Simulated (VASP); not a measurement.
Input of a VASP 6.6.1 run:

INCAR

```
SYSTEM = TiAlF
PREC     = Accurate       ! precision mode
ENCUT    = 520            ! plane-wave cutoff, eV
EDIFF    = 1E-7           ! SCF threshold, eV
ISMEAR   = 0              ! smearing method
SIGMA    = 0.1            ! smearing width, eV
LREAL    = .FALSE.        ! projectors in reciprocal space
LASPH    = .TRUE.         ! aspherical terms in the spheres
NELM     = 100            ! most SCF steps
ALGO     = Normal         ! electronic algorithm
ISIF     = 2              ! what is computed and relaxed
LWAVE    = .FALSE.        ! write WAVECAR
LCHARG   = .TRUE.         ! write CHGCAR
GGA      = PE             ! functional
LELF     = .TRUE.         ! ELF
LVHAR    = .TRUE.       
NBANDS   = 18             ! bands
```

Contents of KPOINTS:

```
regular mesh
0
G
  6 6 4
  0 0 0
```

File POSCAR:

```
TiAlF
1.0
    3.2699639501      0.0000000000      0.0000000000
    0.0000000000      3.2699639501      0.0000000000
    0.0000000000      0.0000000000      4.2446589571
Ti Al F
1 1 1
Direct
    0.5000000000      0.5000000000      0.5000000000
    0.0000000000      0.0000000000      0.0000000000
    0.5000000000      0.5000000000      0.0000000000
```

Potentials or basis: VASP PAW PBE potentials, release 64 (Ti_sv, Al, F).

The run is started by

```bash
$ cat potpaw_PBE.64/Ti_sv/POTCAR potpaw_PBE.64/Al/POTCAR potpaw_PBE.64/F/POTCAR > POTCAR
$ mpirun -np 1 vasp_std > vasp.out
```

(1) Predict the pressure.

(2) Predict the band gap on the k mesh.

## Answers

(1) -0.1 GPa.

(2) zero (bands 11 and 12 overlap by 0.34 eV).

Caveat: the k points lie up to 0.37 Å⁻¹ apart.

Time and hardware: the PBE single point behind this (3 atoms in its input) took 35 s (wall time) on one MPI rank of Intel Xeon 8259CL. The host was shared with other jobs.
